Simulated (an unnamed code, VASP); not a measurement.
TePdS: VASP beside the unnamed code

File INCAR:

```
SYSTEM = TePdS
PREC = Accurate
ENCUT = 520
EDIFF = 1E-6
ISMEAR = -1
SIGMA = 0.02
LREAL = .FALSE.
LASPH = .TRUE.
NELM = 150
ALGO = Normal
ISIF = 2
LWAVE = .FALSE.
LCHARG = .FALSE.
LNONCOLLINEAR = .TRUE.
MAGMOM = 0 0 0 0 0 0 0 0 0
LORBIT = 11
LSORBIT = .TRUE.
GGA_COMPAT = .FALSE.
LORBMOM = .TRUE.
LMAXMIX = 4
LDIPOL = .TRUE.
IDIPOL = 3
DIPOL = 0.5 0.5 0.294
GGA = PE
NBANDS = 35
```

The input KPOINTS:

```
Automatic mesh
0
G
  12 12 1
  0 0 0
```

The input POSCAR:

```
TePdS
1.0
    3.9885839222      0.0000000000      0.0000000000
   -1.9942919611      3.4542150017      0.0000000000
    0.0000000000      0.0000000000     30.6553102384
Pd S Te
1 1 1
Direct
    0.3333333333      0.6666666667      0.2943292220
    0.6666666667      0.3333333333      0.3331504490
    0.6666666667      0.3333333333      0.2532812735
```

Input for the unnamed code:

```yaml
crystal:
  lattice:
    - [3.9885839222, 0.0, 0.0]
    - [-1.9942919611, 3.4542150017, 0.0]
    - [0.0, 0.0, 30.6553102384]
  atoms:
    - { symbol: Pd, position: [0.3333333333, 0.6666666667, 0.294329222] }
    - { symbol: S, position: [0.6666666667, 0.3333333333, 0.333150449] }
    - { symbol: Te, position: [0.6666666667, 0.3333333333, 0.2532812735] }
  periodic: [true, true, false]
kpoints:
  mp_grid: { grid: [12, 12, 1] }
  band_path:
    path:
      - [0.0, 0.0, 0.0]
      - [0.5, 0.0, 0.0]
      - [0.3333333333, 0.3333333333, 0.0]
      - [-0.0625, 0.03125, 0.0]
      - [0.1, 0.0, 0.0]
    npoints: 1
hamiltonian:
  xc: pbe
scf:
  occupations: { method: fermi_dirac, width: 0.02 }
  n_extra_bands: 8
magnetization:
  noncollinear: true
  spin_orbit: true
output:
  forces: true
  stress: true
  eigenvalues: true
```

Alike in both runs: task single point; functional PBE; k mesh 12 × 12 × 1; occupations fermi-dirac, width 0.02 eV; non-collinear spin, spin-orbit coupling.

|  | VASP | unnamed code |
| --- | --- | --- |
| version | VASP 6.6.1 | unnamed code |
| potentials or method | VASP PAW PBE potentials, release 64 (Pd, S, Te) | plane waves, PAW |
| plane-wave cutoff (eV) | 520 | 420 |
| valence electrons in the cell | 22 | 40 |

```csv
,VASP,unnamed code,unnamed code less VASP
rms of the force components (eV/Å),0.158,0.176,+0.0179
```

Atom by atom the forces differ by 0.018 eV/Å (rms over components). The functional is the same, so the differences come from potentials, cutoffs and numerics. VASP's potentials hold 22 valence electrons a cell and the unnamed code's 40, so a difference there can come from the potentials and not from the codes.

Run times:

|  | VASP | unnamed code |
| --- | --- | --- |
| wall time | not given | 49 s |
| run on | 1 core | 4 threads |
| processor | virtual AMD Turin | Arm Neoverse V1 |
| launch command | `mpirun -np 1 vasp_ncl > vasp.out` | `dft run input.yaml --threads 4 --pin off --max-ram 5529MiB --backend cpu --events-out ev --progress --plain --runs-dir out` |

Each time is that of a single run on a shared host, so it is rough. A time includes anything else that the run computed. The unnamed code was a development build. These times show the scale of the cost.
